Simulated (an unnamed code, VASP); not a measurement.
ZnSe: VASP beside the unnamed code

Contents of INCAR:

```
SYSTEM = ZnSe
PREC = Accurate ; ENCUT = 500
EDIFF = 1E-6 ; ISMEAR = 0
SIGMA = 0.02 ; LREAL = .False.
LASPH = .True. ; NELM = 120
ALGO = Normal ; ISIF = 2
LWAVE = .False. ; LCHARG = .False.
GGA = PE ; NBANDS = 16
GGA_COMPAT = .False.
```

File KPOINTS:

```
regular mesh
0
Gamma
  8 8 8
  0 0 0
```

Contents of POSCAR:

```
ZnSe
1.0
    0.0000000000      2.8338000000      2.8338000000
    2.8338000000      0.0000000000      2.8338000000
    2.8338000000      2.8338000000      0.0000000000
Zn Se
1 1
Direct
   -0.0194720870      0.0248041499     -0.0028230644
    0.7500000000      0.7500000000      0.7500000000
```

Input for the unnamed code:

```yaml
crystal:
  lattice:
    - [0.0, 2.8338, 2.8338]
    - [2.8338, 0.0, 2.8338]
    - [2.8338, 2.8338, 0.0]
  atoms:
    - { symbol: Zn, position: [-0.019472087, 0.0248041499, -0.0028230644] }
    - { symbol: Se, position: [0.75, 0.75, 0.75] }
basis:
  ecutwfc: 420
kpoints:
  mp_grid: { grid: [8, 8, 8] }
hamiltonian:
  xc: pbe
scf:
  occupations: { method: gaussian, width: 0.02 }
output:
  forces: true
  stress: true
  eigenvalues: true
```

Change from the starting cell: one atom moved.

Alike in both runs: task single point; functional PBE; k mesh 8 × 8 × 8; occupations gaussian, width 0.02 eV; no spin polarisation.

|  | VASP | unnamed code |
| --- | --- | --- |
| version | VASP 6.6.1 | unnamed code |
| potentials or method | VASP PAW PBE potentials, release 64 (Zn, Se), cutoff 500 eV | scalar-relativistic, plane waves, PAW |
| valence electrons in the cell | 18 | 28 |

```tsv
	VASP	unnamed code	unnamed code less VASP
gap on the k mesh at the Fermi level (eV)	1.21	1.21	-0.002
least direct gap on the mesh (eV)	1.21	1.21	-0.002
pressure (GPa)	2.6	2.3	-0.24
traceless stress, the component that is largest in VASP (GPa)	1.39	1.35	-0.036
rms of the force components (eV/Å)	0.327	0.322	-0.0056
```

Atom by atom the forces differ by 0.006 eV/Å (rms over components). With one functional, cell and mesh, what is left measures potentials, basis and numerics. VASP's potentials hold 18 valence electrons a cell and the unnamed code's 28, so a difference there can come from the potentials and not from the codes.

How long it took:

|  | VASP | unnamed code |
| --- | --- | --- |
| wall time | not given | 35 s |
| run on | 1 core | 1 thread |
| processor | Intel Xeon 6975P-C (Granite Rapids) | not recorded |
| launch command | `mpirun -np 1 vasp_std > vasp.out` | `dft run input.yaml --threads 1 --pin off --max-ram 1331MiB --backend cpu --events-out ev --progress --plain --runs-dir out` |

Each time is that of a single run on a shared host, so it is rough. A run may also have computed things that aren't shown. The unnamed code was a development build.
